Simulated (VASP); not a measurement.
# HfO2 in VASP: a series of runs

HfO2 is run at these levels: PBE+D3(BJ); tasks: single point.

Everything below comes from runs of VASP 6.6.1. Logs are shortened: lines on timing, memory, paths and dates and some standing lists are left out, and cuts for length are marked.

### 1 The cell of the first run

The cell holds a slab with vacuum, 3 atoms: a = 3.243 Å, b = 3.243 Å, c = 32.000 Å, α = 90.00°, β = 90.00°, γ = 120.00°.

### 2 Single point, PBE+D3(BJ)

Contents of INCAR:

```
PREC     = Accurate       # precision mode
ENCUT    = 520            # plane-wave cutoff, eV
EDIFF    = 1E-6           # SCF threshold, eV
ISMEAR   = 0              # smearing method
SIGMA    = 0.1            # smearing width, eV
LREAL    = False          # projectors in reciprocal space
LASPH    = True           # aspherical terms in the spheres
NELM     = 120            # most SCF steps
ALGO     = Normal         # electronic algorithm
ISIF     = 2              # what is computed and relaxed
LWAVE    = False          # write WAVECAR
LCHARG   = False          # write CHGCAR
LDIPOL   = True         
IDIPOL   = 3            
DIPOL    = 0.5 0.5 0.500
GGA      = PE             # functional
IVDW     = 12             # dispersion correction
NBANDS   = 18             # bands
GGA_COMPAT= False        
NELMDL   = -8
```

Contents of KPOINTS:

```
regular mesh
0
Gamma
  6 6 1
```

Contents of POSCAR:

```
HfO2
1.0
    3.2425800000      0.0000000000      0.0000000000
   -1.6212900000      2.8081566538      0.0000000000
    0.0000000000      0.0000000000     32.0000000000
Hf O
1 2
Direct
    0.0000000000      0.0000000000      0.5000000000
    0.3333333333      0.6666666667      0.5429723452
    0.6666666667      0.3333333333      0.4570276548
```

Potentials or basis: VASP PAW PBE potentials, release 64 (Hf_pv, O).

Started as:

```bash
cat potpaw_PBE.64/Hf_pv/POTCAR potpaw_PBE.64/O/POTCAR > POTCAR
mpirun -np 1 vasp_std > vasp.out
```

OUTCAR:

```text
PREC = Accurate
   ENCUT = 520
   EDIFF = 1E-6
   ISMEAR = 0
   LREAL = False
   LASPH = True
   NELM = 120
   ISIF = 2
   GGA = PE
   IVDW = 12
   NELMDL = -8
 IVDW          = 12

 ion  position               nearest neighbor table
   1  0.000  0.000  0.500-   2 2.32   3 2.32   2 2.32   3 2.32   3 2.32   2 2.32
   2  0.333  0.667  0.543-   1 2.32   1 2.32   1 2.32
   3  0.667  0.333  0.457-   1 2.32   1 2.32   1 2.32

  LATTYP: Found a hexagonal cell.
 ALAT       =     3.2425800000
 C/A-ratio  =     9.8686848127

  Lattice vectors:

 A1 = (   3.2425800000,   0.0000000000,   0.0000000000)
 A2 = (  -1.6212900000,   2.8081566538,   0.0000000000)
 A3 = (   0.0000000000,   0.0000000000,  32.0000000000)

Analysis of symmetry for initial positions (statically):
=====================================================================
 Subroutine PRICEL returns:
 Original cell was already a primitive cell.

 Routine SETGRP: Setting up the symmetry group for a
 hexagonal supercell.

 Subroutine GETGRP returns: Found 12 space group operations
 (whereof 12 operations were pure point group operations)
 out of a pool of 24 trial point group operations.

The static configuration has the point symmetry D_3d.

Analysis of symmetry for dynamics (positions and initial velocities):
=====================================================================
 Subroutine PRICEL returns:
 Original cell was already a primitive cell.

 Routine SETGRP: Setting up the symmetry group for a
 hexagonal supercell.

 Subroutine GETGRP returns: Found 12 space group operations
 (whereof 12 operations were pure point group operations)
 out of a pool of 24 trial point group operations.

The dynamic configuration has the point symmetry D_3d.

 Subroutine INISYM returns: Found 12 space group operations
 (whereof 12 operations are pure point group operations),
 and found     1 'primitive' translations

----------------------------------------------------------------------------------------

                                     Primitive cell

  volume of cell :     291.3815

  direct lattice vectors                    reciprocal lattice vectors
     3.242580000  0.000000000  0.000000000     0.308396400  0.178052745  0.000000000
    -1.621290000  2.808156654  0.000000000     0.000000000  0.356105490  0.000000000
     0.000000000  0.000000000 32.000000000     0.000000000  0.000000000  0.031250000

  length of vectors
     3.242580000  3.242580000 32.000000000     0.356105490  0.356105490  0.031250000

  position of ions in fractional coordinates (direct lattice)
     0.000000000  0.000000000  0.500000000
     0.333333333  0.666666667  0.542972345
     0.666666667  0.333333333  0.457027655

  ion indices of the primitive-cell ions
   primitive index   ion index
                 1           1
                 2           2
                 3           3

----------------------------------------------------------------------------------------

 KPOINTS: regular mesh

Automatic generation of k-mesh.
 Grid dimensions read from file:
 generate k-points for:    6    6    1

 Generating k-lattice:

  Cartesian coordinates                     Fractional coordinates (reciprocal lattice)
     0.051399400  0.029675457  0.000000000     0.166666667  0.000000000  0.000000000
     0.000000000  0.059350915  0.000000000     0.000000000  0.166666667  0.000000000
     0.000000000  0.000000000  0.031250000     0.000000000  0.000000000  1.000000000

  Length of vectors
     0.059350915  0.059350915  0.031250000

  Shift w.r.t. Gamma in fractional coordinates (k-lattice)
     0.000000000  0.000000000  0.000000000

 Subroutine IBZKPT returns following result:
 ===========================================

 Found      7 irreducible k-points:

 Following reciprocal coordinates:
            Coordinates               Weight
  0.000000  0.000000  0.000000      1.000000
  0.166667  0.000000  0.000000      6.000000
  0.333333  0.000000  0.000000      6.000000
  0.500000  0.000000  0.000000      3.000000
  0.166667  0.166667  0.000000      6.000000
  0.333333  0.166667  0.000000     12.000000
  0.333333  0.333333  0.000000      2.000000
   k-points           NKPTS =      7   k-points in BZ     NKDIM =      7   number of bands    NBANDS=     18
   number of dos      NEDOS =    301   number of ions     NIONS =      3
   total plane-waves  NPLWV = 138240
   dimension x,y,z NGX =    24 NGY =   24 NGZ =  240
   dimension x,y,z NGXF=    48 NGYF=   48 NGZF=  480
   ions per type =               1   2
   NGX,Y,Z   is equivalent  to a cutoff of  12.30, 12.30, 12.47 a.u.
   NGXF,Y,Z  is equivalent  to a cutoff of  24.61, 24.61, 24.94 a.u.
 SYSTEM =  unknown system
   PREC   = accura    normal or accurate (medium, high low for compatibility)
   ISTART =      0    job   : 0-new  1-cont  2-samecut
   ICHARG =      2    charge: 1-file 2-atom 10-const
   ISPIN  =      1    spin polarized calculation?
   LNONCOLLINEAR =      F non collinear calculations
   LSORBIT =      F    spin-orbit coupling
   LASPH  =      T    aspherical Exc in radial PAW
   ENCUT  =  520.0 eV  38.22 Ry    6.18 a.u.   6.03  6.03 59.50*2*pi/ulx,y,z
   NELM   =    120;   NELMIN=  2; NELMDL= -8     # of ELM steps
   EDIFF  = 0.1E-05   stopping-criterion for ELM
   LREAL  =      F    real-space projection
   EDIFFG = 0.1E-04   stopping-criterion for IOM
   NSW    =      0    number of steps for IOM
   IBRION =     -1    ionic relax: 0-MD 1-quasi-New 2-CG
   NFREE  =      0    steps in history (QN), initial steepest desc. (CG)
   ISIF   =      2    stress and relaxation
   ISYM   =      2    0-nonsym 1-usesym 2-fastsym
   POTIM  = 0.5000    time-step for ionic-motion
   TEBEG  =    0.0;   TEEND  =   0.0 temperature during run
   PSTRESS=    0.0 pullay stress
   NELECT =      22.0000    total number of electrons
   NUPDOWN=      -1.0000    fix difference up-down
   EMIN   =  10.00;   EMAX   =-10.00  energy-range for DOS
   EFERMI =   0.00;   METHOD = LEGACY
   ISMEAR =     0;   SIGMA  =   0.10  broadening in eV -4-tet -1-fermi 0-gaus
   EFERMI_NEDOS =   21; number of points for ismear=-14 and -15
   IALGO  =     38    algorithm
   IMIX   =      4    mixing-type and parameters
     AMIX     =   0.40;   BMIX     =  1.00
     AMIX_MAG =   1.60;   BMIX_MAG =  1.00
  volume/ion in A,a.u.               =      97.13       655.45
  Fermi-wavevector in a.u.,A,eV,Ry     =   0.691929  1.307557  6.514009  0.478766
  Thomas-Fermi vector in A             =   1.773719
   LORBIT       =      0    0 simple, 1 ext, 2 COOP (PROOUT), +10 PAW based schemes
   GGA     = PE    functional components
   LHFCALC =     F    Hartree Fock is set to
   AEXX    =    0.0000 exact exchange contribution
   IVDW    =    12    specifies the selected vdW correction
   LEPSILON=     F    determine dielectric tensor
   LRPA    =     F    only Hartree local field effects (RPA)
 non-spin polarized calculation
 Gauss-broadening in eV      SIGMA  =   0.10
  energy-cutoff  :      520.00
  volume of cell :      291.38
 maximum number of plane-waves:      7920
   NGX = 13   NGY = 13   NGZ =119

 dipolmoment           0.000000      0.000000      0.000000 electrons x Angstroem

 number of electron      22.0000010 magnetization

 dipolmoment           0.000000      0.000000     -0.000000 electrons x Angstroem

 Free energy of the ion-electron system (eV)
  ---------------------------------------------------
  ext. energy  EPLUGINS =         0.00000000
  ---------------------------------------------------
  free energy    TOTEN  =       -27.39158964 eV

  energy without entropy =      -27.39158964  energy(sigma->0) =      -27.39158964

 E-fermi :  -7.0409     XC(G=0):  -1.8882

 val. band max:       -7.4764767027   @ k =   0.0000   0.0000   0.0000
 cond. band min:      -5.0062052715   @ k =   0.5000   0.0000   0.0000
 fundamental gap:      2.4702714312
 Fermi energy:        -7.0408601641

 k-point     1 :       0.0000    0.0000    0.0000
  band No.  band energies     occupation
      1     -37.4592      2.00000
      2     -37.2689      2.00000
      3     -37.2689      2.00000
      4     -23.5711      2.00000
      5     -22.7999      2.00000
      6     -10.8702      2.00000
[... 10 lines left out ...]
     17      -0.4098      0.00000
     18       0.5911      0.00000

 k-point     2 :       0.1667    0.0000    0.0000
  band No.  band energies     occupation
      1     -37.4318      2.00000
      2     -37.4051      2.00000
      3     -37.2981      2.00000
      4     -23.3683      2.00000
      5     -22.8610      2.00000
      6     -10.4693      2.00000
[... 10 lines left out ...]
     17      -0.2068      0.00000
     18       1.5796      0.00000

 k-point     3 :       0.3333    0.0000    0.0000
  band No.  band energies     occupation
      1     -37.6694      2.00000
      2     -37.3734      2.00000
      3     -37.3560      2.00000
      4     -23.1127      2.00000
      5     -22.8389      2.00000
      6     -10.4489      2.00000
[... 10 lines left out ...]
     17       0.4777      0.00000
     18       3.0676      0.00000

 k-point     4 :       0.5000    0.0000    0.0000
  band No.  band energies     occupation
      1     -37.7959      2.00000
      2     -37.3846      2.00000
      3     -37.3445      2.00000
      4     -23.1464      2.00000
      5     -22.6675      2.00000
      6     -10.8800      2.00000
[... 10 lines left out ...]
     17       1.1229      0.00000
     18       3.6460      0.00000

 k-point     5 :       0.1667    0.1667    0.0000
  band No.  band energies     occupation
      1     -37.5788      2.00000
      2     -37.3922      2.00000
      3     -37.3647      2.00000
      4     -23.0807      2.00000
      5     -22.9395      2.00000
      6     -10.0135      2.00000
[... 10 lines left out ...]
     17       0.4455      0.00000
     18       2.6235      0.00000

 k-point     6 :       0.3333    0.1667    0.0000
  band No.  band energies     occupation
      1     -37.7284      2.00000
      2     -37.4569      2.00000
      3     -37.3448      2.00000
      4     -23.0367      2.00000
      5     -22.7773      2.00000
      6     -10.3790      2.00000
[... 10 lines left out ...]
     17       2.1394      0.00000
     18       4.2111      0.00000

 k-point     7 :       0.3333    0.3333    0.0000
  band No.  band energies     occupation
      1     -37.6334      2.00000
      2     -37.6334      2.00000
      3     -37.3311      2.00000
      4     -22.8730      2.00000
      5     -22.8730      2.00000
      6      -9.6800      2.00000
[... 10 lines left out ...]
     17       3.8056      0.00000
     18       5.7935      0.00000

------------------------ aborting loop because EDIFF is reached ----------------------------------------

 vacuum level on the upper side and lower side of the slab       (xc-potential included)        -0.007        -0.007

 Edisp (eV)   -0.30575

 E8    (eV) :    -0.1394

  FORCE on cell =-STRESS in cart. coord.  units (eV):
  Direction    XX          YY          ZZ          XY          YZ          ZX
  --------------------------------------------------------------------------------------
  -------------------------------------------------------------------------------------
  Total      -5.19414    -5.19414   -14.62318    -0.00000     0.00000     0.00000
  in kB     -28.56026   -28.56026   -80.40637    -0.00000     0.00000     0.00000
  external pressure =      -45.84 kB  Pullay stress =        0.00 kB

 VOLUME and BASIS-vectors are now :
 -----------------------------------------------------------------------------
  energy-cutoff  :      520.00
  volume of cell :      291.38
      direct lattice vectors                 reciprocal lattice vectors
     3.242580000  0.000000000  0.000000000     0.308396400  0.178052745  0.000000000
    -1.621290000  2.808156654  0.000000000     0.000000000  0.356105490  0.000000000
     0.000000000  0.000000000 32.000000000     0.000000000  0.000000000  0.031250000

 POSITION                                       TOTAL-FORCE (eV/Angst)
 -----------------------------------------------------------------------------------
      0.00000      0.00000     16.00000         0.000000      0.000000      0.000000
     -0.00000      1.87210     17.37512         0.000000      0.000000     -5.300848
      1.62129      0.93605     14.62488        -0.000000     -0.000000      5.300848
 -----------------------------------------------------------------------------------
    total drift:                                0.000000      0.000000     -0.000000

  FREE ENERGIE OF THE ION-ELECTRON SYSTEM (eV)
  ---------------------------------------------------
  free  energy   TOTEN  =       -27.6973369152 eV

  energy  without entropy=      -27.6973369152  energy(sigma->0) =      -27.69733692

 vacuum level on the upper side and lower side of the slab         1.457         1.457
```

It took 43 s on 1 thread of Intel Xeon 6975P-C (Granite Rapids), shared host; peak memory 0.36 GiB.

Results:

- Free energy: -27.6973 eV
- Largest force: 5.301 eV/Å
- Band gap on the k mesh: 2.47 eV, indirect (least direct gap 2.89 eV)
- Dispersion energy per atom: -0.102 eV

Forces on the atoms (eV/Å):
```
Hf   0.000  0.000  0.000
O    0.000  0.000 -5.301
O    0.000  0.000  5.301
```

Caveat: spin-orbit coupling is left out, which moves the levels of the heavy elements.

(Part 1 of 3 ends here.)
